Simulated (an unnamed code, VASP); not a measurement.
Two plane-wave programs on V3NiMo

The input INCAR:

```
SYSTEM = V3NiMo
PREC = Accurate
ENCUT = 600
EDIFF = 1E-6
ISMEAR = 0
SIGMA = 0.1
LREAL = .False.
LASPH = .True.
NELM = 80
ALGO = Fast
ISIF = 3
LWAVE = .False.
LCHARG = .False.
GGA = PE
IBRION = 2
NSW = 90
EDIFFG = -0.04
```

Contents of KPOINTS:

```
regular mesh
0
Gamma
  4 4 4
  0 0 0
```

File POSCAR:

```
V3NiMo
1.0
    3.9119051021      0.0000000000      0.0000000000
    0.0000000000      3.9119051021      0.0000000000
    0.0000000000      0.0000000000      3.9119051021
V Ni Mo
3 1 1
Direct
    0.0000000000      0.5000000000      0.5000000000
    0.5000000000      0.0000000000      0.5000000000
    0.5000000000      0.5000000000      0.0000000000
    0.0000000000      0.0000000000      0.0000000000
    0.5000000000      0.5000000000      0.5000000000
```

Input for the unnamed code:

```yaml
crystal:
  lattice:
    - [3.9119051021, 0.0, 0.0]
    - [0.0, 3.9119051021, 0.0]
    - [0.0, 0.0, 3.9119051021]
  atoms:
    - { symbol: V, position: [0.0, 0.5, 0.5] }
    - { symbol: V, position: [0.5, 0.0, 0.5] }
    - { symbol: V, position: [0.5, 0.5, 0.0] }
    - { symbol: Ni, position: [0.0, 0.0, 0.0] }
    - { symbol: Mo, position: [0.5, 0.5, 0.5] }
basis:
  ecutwfc: 420
kpoints:
  mp_grid: { grid: [4, 4, 4] }
hamiltonian:
  xc: pbe
scf:
  occupations: { method: gaussian, width: 0.1 }
  lower_state_search: "off"
output:
  forces: true
  stress: true
  eigenvalues: true
relax:
  adjacent_minimum: "off"
  f_tol: 0.04
  max_steps: 70
  cell: { stress_tol: 0.4 }
```

Alike in both runs: task relaxation of cell and atoms; functional PBE; k mesh 4 × 4 × 4; occupations gaussian, width 0.1 eV; no spin polarisation.

```csv
,VASP,unnamed code
version,VASP 6.6.1,unnamed code
potentials or method,"VASP PAW PBE potentials, release 64 (V_sv, Ni, Mo_sv), cutoff 600 eV","scalar-relativistic, plane waves, PAW"
valence electrons in the cell,63,71
```

```tsv
	VASP	unnamed code	unnamed code less VASP
gap on the k mesh at the Fermi level, each at its own relaxed structure (eV)	none	none	-
relaxed volume (Å³/atom)	17.65	17.49	-0.160
relaxed cell length with the largest relative difference (Å)	4.453	4.439	-0.0135
```

A gap of «none» marks a metal or a gap that the smearing closes. VASP's potentials hold 63 valence electrons a cell and the unnamed code's 71, so a difference there can come from the potentials and not from the codes.

The k mesh is coarse, so the values compare programs but aren't converged. Noted on VASP's run: the volume moved by over 15 %.

How long it took:

|  | unnamed code | VASP |
| --- | --- | --- |
| wall time | 18 s | not given |
| run on | 1 thread | 1 core |
| processor | Arm Neoverse V2 | Intel Xeon Platinum 8175M (Skylake/Cascade Lake) |
| launch command | `dft run input.yaml --threads 1 --pin off --max-ram 2560MiB --backend cpu --events-out ev --progress --plain --runs-dir out` | `mpirun -np 1 vasp_std > vasp.out` |

Each run was timed once on a shared host, so it is rough. The unnamed code's time covers its whole relaxation, of 9 steps. The unnamed code was a development build.
